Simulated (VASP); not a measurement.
A run of VASP 6.6.1 is set up as follows.

The input INCAR:

```
SYSTEM = Ti8H
PREC     = Accurate       ! precision mode
ENCUT    = 600            ! plane-wave cutoff, eV
EDIFF    = 1E-7           ! SCF threshold, eV
ISMEAR   = 0              ! smearing method
SIGMA    = 0.1            ! smearing width, eV
LREAL    = .FALSE.        ! projectors in reciprocal space
LASPH    = .TRUE.         ! aspherical terms in the spheres
NELM     = 60             ! most SCF steps
ALGO     = Fast           ! electronic algorithm
ISIF     = 3              ! what is computed and relaxed
LWAVE    = .FALSE.        ! write WAVECAR
LCHARG   = .FALSE.        ! write CHGCAR
GGA      = PE             ! functional
IBRION   = 2              ! ionic algorithm
NSW      = 90             ! ionic steps
EDIFFG   = -0.025         ! ionic threshold
```

Contents of KPOINTS:

```
regular mesh
0
G
  6 6 6
  0 0 0
```

Contents of POSCAR:

```
Ti8H
1.0
    0.0000000000      4.1263577139      4.1263577139
    4.1263577139      0.0000000000      4.1263577139
    4.1263577139      4.1263577139      0.0000000000
Ti H
8 1
Direct
    0.0000000000      0.0000000000      0.0000000000
   -0.0056786068     -0.0056786068      0.5056786068
   -0.0056786068      0.5056786068     -0.0056786068
   -0.0056786068      0.5056786068      0.5056786068
    0.5056786068     -0.0056786068     -0.0056786068
    0.5056786068     -0.0056786068      0.5056786068
    0.5056786068      0.5056786068     -0.0056786068
    0.5000000000      0.5000000000      0.5000000000
    0.2500000000      0.2500000000      0.2500000000
```

Potentials or basis: VASP PAW PBE potentials, release 64 (Ti_sv, H).

Run with:

```console
$ cat potpaw_PBE.64/Ti_sv/POTCAR potpaw_PBE.64/H/POTCAR > POTCAR
$ mpirun -np 1 vasp_std > vasp.out
```

(1) Predict the relaxed cell.

(2) Predict the band gap on the k mesh.

(3) Predict the space group after relaxing (to 0.1 Å).

Results:

(1) a = 5.828 Å, b = 5.828 Å, c = 5.828 Å, α = 60.00°, β = 60.00°, γ = 60.00°.

(2) zero (an odd number of electrons rules out a gap without spin polarisation).

(3) Fm-3m (No. 225).

Timing: the PBE cell relaxation behind this (9 atoms in its input) needed 82 min of wall time on one MPI rank of Intel Xeon 8259CL. The host was shared with other jobs.
